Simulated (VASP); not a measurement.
Write the native input for VASP 6.6.1 that does the following.

* Task: single point
* Functional: PBE
* Potentials or basis: VASP PAW PBE potentials, release 64 (Fe, O)
* Cutoff: 600 eV
* k mesh: 4 × 4 × 4
* Occupations: gaussian, width 0.05 eV
* Spin: collinear spin, ferromagnetic start
* Starting moments: [4.36, 4.36, 4.36, 4.36, 0.44, 0.44, 0.44, 0.44, 0.44, 0.44] μB
* Hubbard terms: Fe d U = 4.0 eV
* Dipole correction: no
* Further INCAR settings: ALGO = Normal; EDIFF = 1e-06; NBANDS = 49

The structure of Fe2O3 lies in POSCAR:

```
Fe2O3
1.0
    2.6018508900      1.5021793117      4.6915911987
   -2.6018508900      1.5021793117      4.6915911987
    0.0000000000     -3.0043586235      4.6915911987
Fe O
4 6
Direct
    0.3549256037      0.3549256037      0.3549256037
    0.1450743963      0.1450743963      0.1450743963
    0.6450743963      0.6450743963      0.6450743963
    0.8549256037      0.8549256037      0.8549256037
    0.5536943162      0.9463056838      0.2500000000
    0.2500000000      0.5536943162      0.9463056838
    0.9463056838      0.2500000000      0.5536943162
    0.4463056838      0.0536943162      0.7500000000
    0.7500000000      0.4463056838      0.0536943162
    0.0536943162      0.7500000000      0.4463056838
```

One way to write it, as run:

INCAR

```
  PREC = Accurate
  ENCUT = 600
  EDIFF = 1E-6
  ISMEAR = 0
  SIGMA = 0.05
  LREAL = False
  LASPH = True
  NELM = 200
  ALGO = Normal
  ISIF = 2
  LWAVE = False
  LCHARG = False
  ISPIN = 2
  MAGMOM = 4.36 4.36 4.36 4.36 0.44 0.44 0.44 0.44 0.44 0.44
  LORBIT = 11
  LMAXMIX = 4
  LDAU = True
  LDAUTYPE = 2
  LDAUL = 2 -1
  LDAUU = 4 0
  LDAUJ = 0 0
  LDAUPRINT = 1
  GGA = PE
  NBANDS = 49
  GGA_COMPAT = False
```

KPOINTS

```
Automatic mesh
0
Gamma
  4 4 4
```

Potentials or basis: VASP PAW PBE potentials, release 64 (Fe, O).

Run with:

```console
$ cat potpaw_PBE.64/Fe/POTCAR potpaw_PBE.64/O/POTCAR > POTCAR
$ mpirun -np 1 vasp_std > vasp.out
```

Results of the run:

The pressure is -7.9 GPa, the largest force is 0.147 eV/Å and the band gap on the k mesh is 1.24 eV (least direct gap 1.42 eV). The net moment is 20.00 μB per cell and the site moments are Fe +4.32; O +0.37 μB. The valence electrons inside the program's atomic spheres are Fe 6.56; O 5.00.

Caveat: the cell stands under tension; the run started ferromagnetic, and an antiferromagnetic order may lie lower in energy.

Run time: 9.2 min on 1 thread of Oxide Virtual Turin-like Processor, with other jobs on the host, peak memory 0.42 GiB.
